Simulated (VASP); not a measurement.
A run of VASP 6.6.1 is set up as follows.

INCAR

```
PREC = Accurate
ENCUT = 500
EDIFF = 1E-6
ISMEAR = 0
SIGMA = 0.1
LREAL = False
LASPH = True
NELM = 120
ALGO = Normal
ISIF = 2
LWAVE = False
LCHARG = False
GGA = PE
NBANDS = 52
GGA_COMPAT = False
```

KPOINTS

```
Automatic mesh
0
Gamma
  3 3 3
```

File POSCAR:

```
In3TeMo3
1.0
    4.1472752675      2.3944304921      2.3486065376
   -4.1472752675      2.3944304921      2.3486065376
    0.0000000000     -4.7888609842      2.3486065376
In Te Mo
3 1 3
Direct
    0.1089895991      0.4903012682      0.1089895991
    0.4903012682      0.1089895991      0.1089895991
    0.1089895991      0.1089895991      0.4903012682
    0.8060151506      0.8060151506      0.8060151506
    0.2508579382      0.6619227174      0.6619227174
    0.6619227174      0.6619227174      0.2508579382
    0.6619227174      0.2508579382      0.6619227174
```

Potentials or basis: VASP PAW PBE potentials, release 64 (In_d, Te, Mo_sv).

Launch:

```bash
$ cat potpaw_PBE.64/In_d/POTCAR potpaw_PBE.64/Te/POTCAR potpaw_PBE.64/Mo_sv/POTCAR > POTCAR
$ mpirun -np 1 vasp_std > vasp.out
```

Task: What does it give for the band gap on the k mesh?

Result: Zero (an odd number of electrons rules out a gap without spin polarisation).

Task: Estimate the largest force.

Result: 0.047 eV/Å.

Forces in eV/Å, atoms in the order of the input:
```
In  -0.005  0.003  0.017
In   0.005  0.003  0.017
In   0.000 -0.006  0.017
Te   0.000  0.000  0.047
Mo   0.006  0.003 -0.032
Mo   0.000 -0.007 -0.032
Mo  -0.006  0.003 -0.032
```

Caveat: the k points lie up to 0.42 Å⁻¹ apart, too coarse for converged energies and pressures of a metal; spin-orbit coupling is left out, which moves the levels of the heavy elements.

The PBE single point behind this (7 atoms in its input) needed 1.7 min of wall time on one MPI rank of Intel Xeon 8259CL. The host was shared with other jobs, which can slow a run.
